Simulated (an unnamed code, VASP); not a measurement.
## Two plane-wave programs on CdTeH2

Contents of INCAR:

```
SYSTEM = CdTeH2
PREC = Accurate ; ENCUT = 400
EDIFF = 1E-6 ; ISMEAR = 0
SIGMA = 0.05 ; LREAL = .FALSE.
LASPH = .TRUE. ; NELM = 120
ALGO = Normal ; ISIF = 2
LWAVE = .FALSE. ; LCHARG = .FALSE.
LDIPOL = .TRUE. ; IDIPOL = 3
DIPOL = 0.5 0.5 0.307 ; GGA = PE
IVDW = 12 ; NBANDS = 18
GGA_COMPAT = .FALSE. ; NELMDL = -8
```

File KPOINTS:

```
Automatic mesh
0
G
  6 6 1
  0 0 0
```

Contents of POSCAR:

```
CdTeH2
1.0
    4.6795477151      0.0000000000      0.0000000000
   -2.3397738575      4.0526071995      0.0000000000
    0.0000000000      0.0000000000     18.5299487853
Cd Te H
1 1 2
Direct
    0.3333333333      0.6666666667      0.2444663414
    0.6666666667      0.3333333333      0.2158667596
   -0.0728543344      0.0728543344      0.3847797351
    0.0728543344     -0.0728543344      0.3847797351
```

Input for the unnamed code:

```yaml
crystal:
  lattice:
    - [4.6795477151, 0.0, 0.0]
    - [-2.3397738575, 4.0526071995, 0.0]
    - [0.0, 0.0, 18.5299487853]
  atoms:
    - { symbol: Cd, position: [0.3333333333, 0.6666666667, 0.2444663414] }
    - { symbol: Te, position: [0.6666666667, 0.3333333333, 0.2158667596] }
    - { symbol: H, position: [-0.0728543344, 0.0728543344, 0.3847797351] }
    - { symbol: H, position: [0.0728543344, -0.0728543344, 0.3847797351] }
basis:
  ecutwfc: 420
kpoints:
  mp_grid: { grid: [6, 6, 1] }
hamiltonian:
  xc: pbe
  pseudopotentials: { kind: paw, paw: { folder: soft_1 } }
  dispersion: d3bj
scf:
  occupations: { method: gaussian, width: 0.05 }
output:
  forces: true
  eigenvalues: true
efield:
  axis: 3
  dipole_correction: true
  ramp_width: 0.04
```

Alike in both runs: task single point; functional PBE; dispersion D3(BJ); k mesh 6 × 6 × 1; occupations gaussian, width 0.05 eV; no spin polarisation.

```csv
,VASP,unnamed code
version,VASP 6.6.1,unnamed code
potentials or method,"VASP PAW PBE potentials, release 64 (Cd, Te, H), cutoff 400 eV","scalar-relativistic, plane waves, PAW"
valence electrons in the cell,20,38
```

```csv
,VASP,unnamed code,unnamed code less VASP
gap on the k mesh at the Fermi level (eV),1.32,1.33,+0.009
least direct gap on the mesh (eV),1.32,1.33,+0.009
rms of the force components (eV/Å),1.858,1.855,-0.0026
```

Atom by atom the forces differ by 0.004 eV/Å (rms over components). VASP's potentials hold 20 valence electrons a cell and the unnamed code's 38, so a difference there can come from the potentials and not from the codes.

Spin-orbit coupling is off throughout.

Cost of the runs:

- unnamed code: 11 s of wall time on 1 thread of an Intel Xeon Platinum 8259CL (Skylake/Cascade Lake), started by `dft run input.yaml --threads 1 --pin off --max-ram 3072MiB --backend cpu --events-out ev --progress --plain --runs-dir out`.

Each run was timed once on a shared host, so it is rough. A run may also have computed things that aren't shown. The unnamed code was a development build.
